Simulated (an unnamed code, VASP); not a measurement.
Se: VASP beside the unnamed code

File INCAR:

```
PREC = Accurate ; ENCUT = 520
EDIFF = 1E-6 ; ISMEAR = -1
SIGMA = 0.1 ; LREAL = F
LASPH = T ; NELM = 60
ALGO = Normal ; ISIF = 2
LWAVE = F ; LCHARG = F
GGA = CA ; NBANDS = 16
```

The input KPOINTS:

```
Automatic mesh
0
Gamma
  9 9 11
```

The input POSCAR:

```
Se
1.0
    4.7748080295      0.0000000000      0.0000000000
   -2.3874040147      4.1351050517      0.0000000000
    0.0000000000      0.0000000000      3.1858633971
Se
3
Direct
    1.0000000000      0.0000000000      0.0000000000
    0.3333333333      0.6666666667      0.5000000000
    0.6666666667      0.3333333333      0.5000000000
```

Input for the unnamed code:

```yaml
crystal:
  lattice:
    - [4.7748080295, 0.0, 0.0]
    - [-2.3874040147, 4.1351050517, 0.0]
    - [0.0, 0.0, 3.1858633971]
  atoms:
    - { symbol: Se, position: [1.0, 0.0, 0.0] }
    - { symbol: Se, position: [0.3333333333, 0.6666666667, 0.5] }
    - { symbol: Se, position: [0.6666666667, 0.3333333333, 0.5] }
hamiltonian:
  xc: lda
  pseudopotentials:
    kind: paw
    paw:
      Se: "pseudopotentials/Se.paw"
basis:
  ecutwfc: 420
  fft_grid_basis: typed
kpoints:
  mp_grid: { grid: [9, 9, 11], shift: [0, 0, 0] }
magnetization:
  spin_polarized: false
scf:
  occupations: { method: fermi_dirac, width: 0.1 }
  lower_state_search: "off"
output:
  stress: true
```

Alike in both runs: task single point; functional LDA; k mesh 9 × 9 × 11; occupations fermi-dirac, width 0.1 eV; no spin polarisation.

```csv
,VASP,unnamed code
version,VASP 6.6.1,unnamed code
potentials or method,"VASP PAW LDA potentials, release 64 (Se)","plane waves (420 eV) with PAW, scalar-relativistic"
plane-wave cutoff (eV),520,420
valence electrons in the cell,18,48
```

|  | VASP | unnamed code | unnamed code less VASP |
| --- | --- | --- | --- |
| pressure (GPa) | -5.5 | -5.6 | -0.09 |
| traceless stress, the component that is largest in VASP (GPa) | 1.62 | 1.65 | +0.029 |

The unnamed code warns that its potentials were made for another functional, while VASP's fit it. LDA's correlation is that of Perdew and Zunger in VASP and of Perdew and Wang (1992) in the unnamed code. VASP's potentials hold 18 valence electrons a cell and the unnamed code's 48, so a difference there can come from the potentials and not from the codes.

Time and hardware:

- unnamed code: 3 s of wall time on 2 threads of an AMD EPYC 7R43 (Zen 3), started by `dft run input.yaml --threads 2 --pin off --max-ram 5120MiB --backend cpu --events-out ev --progress --plain --runs-dir out`.

Each time is that of a single run on a shared host, so it is rough. A run may also have computed things that aren't shown. The unnamed code was a development build.
